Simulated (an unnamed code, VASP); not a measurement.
## CaF2: VASP beside the unnamed code

```xyz
3
Lattice="3.7496 0.0000 0.0000 0.0000 3.7496 0.0000 0.0000 0.0000 3.0229" Properties=species:S:1:pos:R:3 pbc="T T T"
Ca    0.0000    0.0000    1.5114
F     1.8748    0.0000    0.0000
F     0.0000    1.8748    0.0000
```

Alike in both runs: functional LDA; k mesh 8 × 8 × 8; no spin polarisation.

```csv
,VASP,unnamed code
version,VASP 6.6.1,unnamed code
potentials or method,"VASP PAW LDA potentials, release 64 (Ca_sv, F)",unnamed-code PAW
plane-wave cutoff (eV),600,420
occupations,"gaussian, width 0.01 eV",fixed
valence electrons in the cell,24,24
task,single point,band structure
```

```csv
,VASP,unnamed code,unnamed code less VASP
gap on the k mesh at the Fermi level (eV),4.88,4.90,+0.023
least direct gap on the mesh (eV),5.49,5.51,+0.022
pressure (GPa),-8.0,-8.1,-0.13
"traceless stress, the component that is largest in VASP (GPa)",-0.29,-0.42,-0.134
```

LDA's correlation is that of Perdew and Zunger in VASP and of Perdew and Wang (1992) in the unnamed code.

Run times:

- unnamed code: 1.7 s of wall time on 2 threads of an AMD EPYC 7R13 (Zen 3), started by `dft run input.yaml --threads 2 --pin off --max-ram 29491MiB --backend cpu --events-out ev --progress --plain --runs-dir out`.

Each run was timed once on a shared host, so it is rough. A time includes anything else that the run computed. The unnamed code was a development build.
